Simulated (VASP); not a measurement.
# Si10GeO24 (a cell with a defect) in VASP: notebook

The runs below take Si10GeO24 (a cell with a defect) through single point, with LDA.

Program: VASP 6.6.1. These are calculated values, not measurements. Logs are shortened: lines on timing, memory, paths and dates and some standing lists are left out, and cuts for length are marked.

## Step 1: The cell of the first run

The cell holds a defect, 35 atoms: a = 7.303 Å, b = 7.303 Å, c = 9.825 Å, α = 70.35°, β = 70.35°, γ = 71.26°.

## Step 2: Single point, LDA

Input file INCAR:

```
SYSTEM = Si10GeO24
PREC = Accurate
ENCUT = 520
EDIFF = 1E-7
ISMEAR = -1
SIGMA = 0.02
LREAL = Auto
LASPH = .TRUE.
NELM = 60
ALGO = Normal
ISIF = 2
LWAVE = .FALSE.
LCHARG = .FALSE.
NBANDS = 122
NELECT = 200.0
```

Input file KPOINTS:

```
regular mesh
0
G
  2 2 2
  0 0 0
```

Input file POSCAR:

```
Si10GeO24
1.0
   -2.4561950000      4.2542550000      5.4038500000
    4.9123900000      0.0000000000      5.4038500000
    4.9123900000      8.5085090000      0.0000000000
Si Ge O
10 1 24
Direct
    0.0732326515      0.5979010772      0.9558435710
    0.1127238277      0.5788096161      0.4320304642
    0.4134584373      0.9011657658      0.5470023451
   -0.0137015741      0.0065209529      0.7757252170
    0.5912018329      0.0858946816      0.2236218645
    0.9565095417      0.3634075545      0.2714115364
    0.5230135015      0.4554166918      0.5006023025
    0.5593782917      0.0566941381      0.7342787209
    0.8930594639      0.4710551951      0.7700195546
    0.4719100265      0.5309305409      0.0185303219
    0.2671938872      0.9399600863      0.1719565754
    0.3074004213      0.5220265613      0.9441083298
    0.9254235456      0.5124298368      0.1111227895
    1.1161999015      0.1649270728      0.2446700107
    0.2482224851      0.1050069717     -0.0148502808
    0.5076056591      0.9481732763      0.1675179619
    0.5188841464      0.3215597963      0.1360202505
    0.3251840194      0.4452346636      0.4685941168
    0.9373886283      0.5742989648      0.5911000084
    0.9501099405      0.2312320656      0.7865153619
    0.1788633716     -0.0510878042      0.6413614427
    0.5523426679      0.9188713740      0.6389064692
    0.5299871703      0.2941685705      0.6608219408
    0.8174260468      1.0234202017      0.2146807570
    0.4398592338      0.0703618123      0.3958334716
    0.4912265247      0.6751389369      0.5235081847
    0.7268232808      0.3782788223      0.3822904135
    0.0520179943      0.4728389133      0.3412209105
    0.1445666562      0.7983718044      0.3481326258
    0.7841028404      0.9847969256      0.7539285168
    0.3628952237      0.0057328840      0.8701060527
    0.3819080018      0.7065794655      0.1002128544
    0.6708960471      0.5433301065      0.8712918018
    0.0448062552      0.5332521661      0.8236402835
    0.0145753598      0.8390898973      0.9267890182
```

Potentials or basis: VASP PAW LDA potentials, release 64 (Si, Ge_d, O).

Started as:

```console
cat potpaw_LDA.64/Si/POTCAR potpaw_LDA.64/Ge_d/POTCAR potpaw_LDA.64/O/POTCAR > POTCAR
mpirun -np 1 vasp_std > vasp.out
```

OUTCAR:

```text
SYSTEM = Si10GeO24
   PREC = Accurate
   ENCUT = 520
   EDIFF = 1E-7
   ISMEAR = -1
   LREAL = Auto
   LASPH = .TRUE.
   NELM = 60
   ISIF = 2
   NELECT = 200.0

 ion  position               nearest neighbor table
   1  0.073  0.598  0.956-  12 1.60  13 1.60  34 1.62  35 1.62   4 2.90   6 2.98  10 3.03   9 3.08

   2  0.113  0.579  0.432-  29 1.59  28 1.59  18 1.63  19 1.65   7 3.08   9 3.11
   3  0.413  0.901  0.547-  25 1.58  22 1.62  26 1.63  21 1.64   5 3.01   8 3.05
   4  0.986  0.007  0.776-  35 1.60  20 1.61  30 1.62  21 1.63   1 2.90
   5  0.591  0.086  0.224-  24 1.55  16 1.64  17 1.65  25 1.67   3 3.01
   6  0.957  0.363  0.271-  14 1.58  28 1.63  13 1.63  27 1.66   1 2.98
   7  0.523  0.455  0.501-  18 1.61  27 1.62  23 1.62  26 1.63   8 3.04   2 3.08
   8  0.559  0.057  0.734-  22 1.61  30 1.61  23 1.61  31 1.64   7 3.04   3 3.05
   9  0.893  0.471  0.770-  34 1.61  33 1.62  19 1.63  20 1.63   1 3.08   2 3.11
  10  0.472  0.531  0.019-  32 1.59  17 1.59  12 1.63  33 1.67   1 3.03
  11  0.267  0.940  0.172-  16 1.76  29 1.79  15 1.85  14 1.88  32 1.90
  12  0.307  0.522  0.944-   1 1.60  10 1.63
  13  0.925  0.512  0.111-   1 1.60   6 1.63
  14  0.116  0.165  0.245-   6 1.58  11 1.88
  15  0.248  0.105  0.985-  31 1.42  11 1.85
  16  0.508  0.948  0.168-   5 1.64  11 1.76
  17  0.519  0.322  0.136-  10 1.59   5 1.65
  18  0.325  0.445  0.469-   7 1.61   2 1.63
  19  0.937  0.574  0.591-   9 1.63   2 1.65
  20  0.950  0.231  0.787-   4 1.61   9 1.63
  21  0.179  0.949  0.641-   4 1.63   3 1.64
  22  0.552  0.919  0.639-   8 1.61   3 1.62
  23  0.530  0.294  0.661-   8 1.61   7 1.62
  24  0.817  0.023  0.215-   5 1.55
  25  0.440  0.070  0.396-   3 1.58   5 1.67
  26  0.491  0.675  0.524-   7 1.63   3 1.63
  27  0.727  0.378  0.382-   7 1.62   6 1.66
  28  0.052  0.473  0.341-   2 1.59   6 1.63
  29  0.145  0.798  0.348-   2 1.59  11 1.79
  30  0.784  0.985  0.754-   8 1.61   4 1.62
  31  0.363  0.006  0.870-  15 1.42   8 1.64
  32  0.382  0.707  0.100-  10 1.59  11 1.90
  33  0.671  0.543  0.871-   9 1.62  10 1.67
  34  0.045  0.533  0.824-   9 1.61   1 1.62
  35  0.015  0.839  0.927-   4 1.60   1 1.62

  LATTYP: Found a base centered monoclinic cell.
 ALAT       =    11.8717293927
 B/A-ratio  =     0.7167034405
 C/A-ratio  =     0.8275778210
 COS(beta)  =    -0.4137889470

  Lattice vectors:

 A1 = (   2.4561950000,  -4.2542550000,  -5.4038500000)
 A2 = (  -4.9123900000,   0.0000000000,  -5.4038500000)
 A3 = (   4.9123900000,   8.5085090000,   0.0000000000)

Analysis of symmetry for initial positions (statically):
=====================================================================
 Subroutine PRICEL returns:
 Original cell was already a primitive cell.

[... 177 lines left out ...]
   ISYM   =      2    0-nonsym 1-usesym 2-fastsym
   POTIM  = 0.5000    time-step for ionic-motion
   TEBEG  =    0.0;   TEEND  =   0.0 temperature during run
   PSTRESS=    0.0 pullay stress
   NELECT =     200.0000    total number of electrons
   NUPDOWN=      -1.0000    fix difference up-down
   EMIN   =  10.00;   EMAX   =-10.00  energy-range for DOS
   EFERMI =   0.00;   METHOD = LEGACY
   ISMEAR =    -1;   SIGMA  =   0.02  broadening in eV -4-tet -1-fermi 0-gaus
   EFERMI_NEDOS =   21; number of points for ismear=-14 and -15
   IALGO  =     38    algorithm
   IMIX   =      4    mixing-type and parameters
     AMIX     =   0.40;   BMIX     =  1.00
     AMIX_MAG =   1.60;   BMIX_MAG =  1.00
  volume/ion in A,a.u.               =      12.91        87.10
  Fermi-wavevector in a.u.,A,eV,Ry     =   1.247742  2.357891 21.182384  1.556861
  Thomas-Fermi vector in A             =   2.381861
   LORBIT       =      0    0 simple, 1 ext, 2 COOP (PROOUT), +10 PAW based schemes
   GGA     = CA    functional components
   LHFCALC =     F    Hartree Fock is set to
   AEXX    =    0.0000 exact exchange contribution
   IVDW    =     0    specifies the selected vdW correction
   LEPSILON=     F    determine dielectric tensor
   LRPA    =     F    only Hartree local field effects (RPA)
 non-spin polarized calculation
  energy-cutoff  :      520.00
  volume of cell :      451.73
 maximum number of plane-waves:     12194
   NGX = 27   NGY = 27   NGZ = 37

 number of electron     200.0000025 magnetization

 Free energy of the ion-electron system (eV)
  ---------------------------------------------------
  ext. energy  EPLUGINS =         0.00000000
  ---------------------------------------------------
  free energy    TOTEN  =      -282.48772717 eV

  energy without entropy =     -282.48772717  energy(sigma->0) =     -282.48772717

 E-fermi :   3.1108     XC(G=0):  -9.8001

 val. band max:        2.6173242595   @ k =   0.0000   0.0000   0.0000
 cond. band min:       5.5582492816   @ k =   0.0000   0.0000   0.0000
 fundamental gap:      2.9409250221
 Fermi energy:         3.1108046110

 k-point     1 :       0.0000    0.0000    0.0000
  band No.  band energies     occupation
      1     -22.2920      2.00000
      2     -22.2495      2.00000
      3     -22.0691      2.00000
      4     -22.0288      2.00000
      5     -21.9813      2.00000
      6     -19.9240      2.00000
[... 909 lines left out ...]
    111       9.2322      0.00000
    112       9.3447      0.00000
 [bands above 112 left out]

------------------------ aborting loop because EDIFF is reached ----------------------------------------

  FORCE on cell =-STRESS in cart. coord.  units (eV):
  Direction    XX          YY          ZZ          XY          YZ          ZX
  --------------------------------------------------------------------------------------
  -------------------------------------------------------------------------------------
  Total       -6.4491444     22.3350402      6.1916828     -1.7993153      0.9934476      5.2295105
  in kB      -22.8735246     79.2168787     21.9603716     -6.3817275      3.5235136     18.5477839
  external PRESSURE =      26.1012419 kB  Pullay stress =       0.0000000 kB

 VOLUME and BASIS-vectors are now :
 -----------------------------------------------------------------------------
  energy-cutoff  :      520.00
  volume of cell :      451.73
      direct lattice vectors                 reciprocal lattice vectors
    -2.456195000  4.254255000  5.403850000    -0.101783447  0.058764701  0.092526622
     4.912390000  0.000000000  5.403850000     0.101783447 -0.058764701  0.092526627
     4.912390000  8.508509000  0.000000000     0.050891729  0.088147051 -0.046263316

 POSITION                                       TOTAL-FORCE (eV/Angst)
 -----------------------------------------------------------------------------------
      7.45273      8.44435      3.62671        -0.017911      0.005172     -0.004139
      4.68877      4.15549      3.73694         0.017932      0.014065     -0.047267
      6.09843      6.41313      7.10403         0.016776      0.001506     -0.047413
      1.42016     10.79623      5.36505         0.021799     -0.031599      0.015761
      0.06836      4.41781      3.65893         0.048570     -0.073946     -0.042490
      0.76911      6.37854      7.13263         0.084400     -0.000908     -0.020452
[... 27 lines left out ...]
      6.55553      7.19857      3.12374        -0.020327      0.019322      0.003671
      8.63889      7.94760      4.61308        -0.048439      0.018418      0.018722
 -----------------------------------------------------------------------------------
    total drift:                                0.004950      0.006905     -0.020952

  FREE ENERGIE OF THE ION-ELECTRON SYSTEM (eV)
  ---------------------------------------------------
  free  energy   TOTEN  =      -282.4877271706 eV

  energy  without entropy=     -282.4877271706  energy(sigma->0) =     -282.48772717
```

OSZICAR:

```text
N       E                     dE             d eps       ncg     rms          rms(c)
DAV:   1     0.189315795897E+04    0.18932E+04   -0.99007E+04  2458   0.190E+03
DAV:   2    -0.943359544692E+01   -0.19026E+04   -0.17945E+04  2376   0.583E+02
DAV:   3    -0.303585043120E+03   -0.29415E+03   -0.29036E+03  2130   0.184E+02
DAV:   4    -0.322841901300E+03   -0.19257E+02   -0.19139E+02  2360   0.536E+01
DAV:   5    -0.323467459412E+03   -0.62556E+00   -0.62467E+00  2496   0.920E+00    0.493E+01
DAV:   6    -0.283424578044E+03    0.40043E+02   -0.16782E+02  2608   0.723E+01    0.221E+01
DAV:   7    -0.283039497787E+03    0.38508E+00   -0.98504E+00  2424   0.907E+00    0.922E+00
DAV:   8    -0.282574871247E+03    0.46463E+00   -0.98312E-01  2344   0.400E+00    0.274E+00
DAV:   9    -0.282494525589E+03    0.80346E-01   -0.20498E-01  2464   0.189E+00    0.730E-01
DAV:  10    -0.282490974385E+03    0.35512E-02   -0.35327E-02  2448   0.716E-01    0.506E-01
DAV:  11    -0.282488799101E+03    0.21753E-02   -0.58978E-03  2592   0.365E-01    0.220E-01
DAV:  12    -0.282487901542E+03    0.89756E-03   -0.16527E-03  2888   0.274E-01    0.496E-02
DAV:  13    -0.282487782138E+03    0.11940E-03   -0.10511E-03  2728   0.152E-01    0.508E-02
DAV:  14    -0.282487750834E+03    0.31305E-04   -0.15443E-04  2368   0.479E-02    0.392E-02
DAV:  15    -0.282487727696E+03    0.23138E-04   -0.53341E-05  2600   0.377E-02    0.182E-02
DAV:  16    -0.282487727426E+03    0.27027E-06   -0.19303E-05  2400   0.167E-02    0.548E-03
DAV:  17    -0.282487727117E+03    0.30841E-06   -0.42524E-06  2592   0.908E-03    0.331E-03
DAV:  18    -0.282487727171E+03   -0.53409E-07   -0.95322E-07  2320   0.369E-03
   1 F= -.28248773E+03 E0= -.28248773E+03  d E =-.866015E-11
```

Run time: 22 min. Hardware: 1 thread of AMD EPYC 7R43 (Zen 3), shared host; peak memory 0.51 GiB.

What came out:

| Quantity | Value |
| --- | --- |
| Free energy | -282.4877 eV |
| Largest force | 0.324 eV/Å |

Forces in eV/Å, atoms in the order of the input:
```
Si  -0.018  0.005 -0.004
Si   0.018  0.014 -0.047
Si   0.017  0.002 -0.047
Si   0.022 -0.032  0.016
Si   0.049 -0.074 -0.042
Si   0.084 -0.001 -0.020
Si   0.041  0.023  0.025
Si  -0.027  0.022  0.015
Si   0.000 -0.004 -0.019
Si  -0.059 -0.006  0.039
Ge   0.071 -0.020 -0.089
O   -0.046  0.036 -0.009
O    0.019 -0.011  0.004
O   -0.018 -0.007 -0.060
O    0.294  0.050  0.096
O   -0.053 -0.019  0.048
O   -0.047  0.062 -0.012
O    0.001  0.009 -0.014
O   -0.003 -0.019  0.003
O    0.012  0.008 -0.015
O   -0.008 -0.044  0.013
O    0.012 -0.040  0.019
O    0.033  0.042  0.025
O   -0.164  0.100  0.052
O   -0.016 -0.085  0.037
O    0.040  0.021 -0.018
O    0.028 -0.019  0.050
O   -0.024  0.010 -0.006
O    0.026  0.043 -0.007
O    0.009  0.006 -0.011
O   -0.292 -0.137 -0.027
O    0.046  0.019  0.004
O    0.024  0.007 -0.021
O   -0.020  0.019  0.004
O   -0.048  0.018  0.019
```

Levels at points of the mesh, in eV from the Fermi level:
```tsv
k point	band 96	band 97	band 98	band 99	band 100	band 101	band 102	band 103	band 104	band 105
(0.00, 0.00, 0.00)	-2.06	-1.77	-1.48	-0.58	-0.49	2.45	3.13	4.05	4.89	5.29
(0.50, 0.00, 0.00)	-2.07	-1.92	-1.53	-0.61	-0.53	2.92	3.63	4.07	4.25	5.05
(0.00, 0.50, 0.00)	-2.06	-1.77	-1.44	-0.57	-0.50	2.97	3.54	3.88	4.44	5.10
(0.50, 0.50, 0.00)	-2.05	-1.87	-1.51	-0.60	-0.56	2.98	3.80	4.21	4.65	4.85
(0.00, 0.00, 0.50)	-2.08	-1.79	-1.49	-0.59	-0.50	2.69	3.29	3.73	4.52	5.22
(0.50, 0.00, 0.50)	-2.08	-1.91	-1.54	-0.59	-0.53	2.92	3.55	4.08	4.37	4.99
(0.00, 0.50, 0.50)	-2.08	-1.79	-1.45	-0.58	-0.51	2.93	3.69	4.09	4.41	4.66
(0.50, 0.50, 0.50)	-2.05	-1.88	-1.52	-0.58	-0.56	2.96	3.66	4.04	4.87	5.04
```

Caveat: the k points lie up to 0.47 Å⁻¹ apart; the cell carries a net charge on a neutralising background, which shifts energy and pressure; the cell is charged against a uniform background, so pressure and absolute levels hang on convention.

(Continued in part 2 of 2.)
